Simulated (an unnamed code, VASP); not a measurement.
**Si: VASP beside the unnamed code**

The input POSCAR:

```
Si
1.0
    0.0000000000      2.7035831784      2.7035831784
    2.7035831784      0.0000000000      2.7035831784
    2.7035831784      2.7035831784      0.0000000000
Si
2
Direct
    0.5000000000      0.5000000000      0.5000000000
    0.7500000000      0.7500000000      0.7500000000
```

INCAR.step1

```
PREC = Accurate
ENCUT = 520
EDIFF = 1E-5
ISMEAR = -1
SIGMA = 0.05
LREAL = False
LASPH = True
NELM = 80
ALGO = Normal
ISIF = 2
LWAVE = True
GGA = PE
NBANDS = 11
```

INCAR.step2

```
PREC = Accurate
ENCUT = 520
EDIFF = 1E-6
ISMEAR = -1
SIGMA = 0.05
LREAL = False
LASPH = True
NELM = 80
ALGO = Normal
ISIF = 2
LWAVE = False
LCHARG = True
GGA = PE
LHFCALC = True
HFSCREEN = 0.2079
PRECFOCK = Normal
LELF = True
LVHAR = True
ISTART = 1
NBANDS = 11
```

KPOINTS

```
Automatic mesh
0
Gamma
  6 6 6
```

The input input:

```
crystal:
  lattice:
    - [0.0, 2.7035831784, 2.7035831784]
    - [2.7035831784, 0.0, 2.7035831784]
    - [2.7035831784, 2.7035831784, 0.0]
  atoms:
    - { symbol: Si, position: [0.5, 0.5, 0.5] }
    - { symbol: Si, position: [0.75, 0.75, 0.75] }
hamiltonian:
  xc: hse06
  pseudopotentials: { kind: paw }
kpoints:
  mp_grid: { grid: [6, 6, 6] }
scf:
  occupations: { method: fermi_dirac, width: 0.05 }
output:
  forces: true
  stress: true
  eigenvalues: true
```

Alike in both runs: task single point; functional HSE06; k mesh 6 × 6 × 6; occupations fermi-dirac, width 0.05 eV; no spin polarisation.

```csv
,VASP,unnamed code
version,VASP 6.6.1,unnamed code
potentials or method,"VASP PAW PBE potentials, release 64 (Si)",unnamed-code PAW
plane-wave cutoff (eV),520,420
valence electrons in the cell,8,8
```

VASP gave:

- gap on the k mesh at the Fermi level (eV): 1.27
- least direct gap on the mesh (eV): 3.33
- pressure (GPa): 1.5

Task: Which values does the unnamed code return?

Result: gap on the k mesh at the Fermi level (eV): 1.25; least direct gap on the mesh (eV): 3.32; pressure (GPa): 1.9.

Time and hardware:

- unnamed code: 13 s of wall time on 1 NVIDIA H100 GPU, with 2 threads of an AMD EPYC 7R13 (Zen 3).

Each time is that of a single run on a shared host, so it is rough. A run may also have computed things that aren't shown. The unnamed code was a development build. These times show the scale of the cost.
